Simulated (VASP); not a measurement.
A run of VASP 6.6.1:

Contents of POSCAR:

```
GaN
1.0
    0.0000000000      2.2535006075      2.2535006075
    2.2535006075      0.0000000000      2.2535006075
    2.2535006075      2.2535006075      0.0000000000
Ga N
1 1
Direct
    0.0000000000      0.0000000000      0.0000000000
    0.2500000000      0.2500000000      0.2500000000
```

INCAR.step1

```
SYSTEM = GaN
PREC     = Accurate       ! precision mode
ENCUT    = 600            ! plane-wave cutoff, eV
ISMEAR   = -1             ! smearing method
SIGMA    = 0.1            ! smearing width, eV
LREAL    = .FALSE.        ! projectors in reciprocal space
LASPH    = .TRUE.         ! aspherical terms in the spheres
NELM     = 60             ! most SCF steps
GGA      = PE             ! functional
ALGO     = Normal         ! electronic algorithm
EDIFF    = 1E-4           ! SCF threshold, eV
LWAVE    = .TRUE.         ! write WAVECAR
LCHARG   = .FALSE.        ! write CHGCAR
```

INCAR.step2

```
SYSTEM = GaN
PREC     = Accurate       ! precision mode
ENCUT    = 600            ! plane-wave cutoff, eV
EDIFF    = 1E-6           ! SCF threshold, eV
ISMEAR   = -1             ! smearing method
SIGMA    = 0.1            ! smearing width, eV
LREAL    = .FALSE.        ! projectors in reciprocal space
LASPH    = .TRUE.         ! aspherical terms in the spheres
NELM     = 60             ! most SCF steps
ALGO     = Normal         ! electronic algorithm
ISIF     = 3              ! what is computed and relaxed
LWAVE    = .FALSE.        ! write WAVECAR
LCHARG   = .FALSE.        ! write CHGCAR
METAGGA  = R2SCAN         ! meta-GGA
LMIXTAU  = .TRUE.       
IBRION   = 2              ! ionic algorithm
NSW      = 100            ! ionic steps
EDIFFG   = -0.002         ! ionic threshold
ISTART   = 1
```

File KPOINTS:

```
Automatic mesh
0
G
  18 18 18
  0 0 0
```

Potentials or basis: VASP PAW PBE potentials, release 64 (Ga_d, N).

Launch:

```sh
$ cat potpaw_PBE.64/Ga_d/POTCAR potpaw_PBE.64/N/POTCAR > POTCAR
$ cp INCAR.step1 INCAR
$ mpirun -np 1 vasp_std > vasp.out
$ cp INCAR.step2 INCAR
$ mpirun -np 1 vasp_std > vasp.out
```

Hardware: 1 thread of Intel(R) Xeon(R) 6975P-C (Granite Rapids), with other jobs on the host.

Task: Estimate the wall time of this run.

Result: Run time: 2.4 min on 1 thread of Intel(R) Xeon(R) 6975P-C (Granite Rapids), on a shared host, peak memory 0.22 GiB. Counts: k points 195, ion steps 1.
